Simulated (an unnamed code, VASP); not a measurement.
# ZnB6: VASP beside the unnamed code

```
Zn B
1.0
     4.18855    0.00000    0.00000
     0.00000    4.18855    0.00000
     0.00000    0.00000    4.22857
Zn B
1 6
Direct
  0.50000 0.50000 0.65457
  0.70586 0.00000 0.55589
  0.29414 0.00000 0.55589
  0.00000 0.70586 0.55589
  0.00000 0.29414 0.55589
  0.00000 0.00000 0.86336
  0.00000 0.00000 0.25847
```

Change from the starting cell: the structure that the rattled cell fell into.

Alike in both runs: functional PBE; k mesh 10 × 10 × 10; occupations gaussian, width 0.1 eV; no spin polarisation.

The unnamed code relaxed the structure, and its values are those at the end. VASP's run is a single point on that final structure, the one shown.

|  | VASP | unnamed code |
| --- | --- | --- |
| version | VASP 6.6.1 | unnamed code |
| potentials or method | VASP PAW PBE potentials, release 64 (Zn, B) | scalar-relativistic, plane waves, PAW |
| plane-wave cutoff (eV) | 500 | 420 |
| valence electrons in the cell | 30 | 30 |

```csv
,VASP,unnamed code,unnamed code less VASP
gap on the k mesh at the Fermi level (eV),none,none,-
pressure (GPa),0.2,0.0,-0.16
rms of the force components (eV/Å),0.008,0.001,-0.0074
```

A gap of «none» marks a metal or a gap that the smearing closes. The functional is the same, so the differences come from potentials, cutoffs and numerics.

Run times:

|  | VASP | unnamed code |
| --- | --- | --- |
| wall time | not given | 82 s |
| run on | 1 core | 1 thread |
| processor | Intel Xeon Platinum 8488C (Sapphire Rapids) | Intel Xeon 6975P-C (Granite Rapids) |
| launch command | `mpirun -np 1 vasp_std > vasp.out` | `dft run input.yaml --threads 1 --pin off --max-ram 2048MiB --backend cpu --events-out ev --progress --plain --runs-dir out` |

Each run was timed once on a host shared with other jobs, which can slow it. The unnamed code's time covers its whole relaxation, of 8 steps. The unnamed code was a development build.
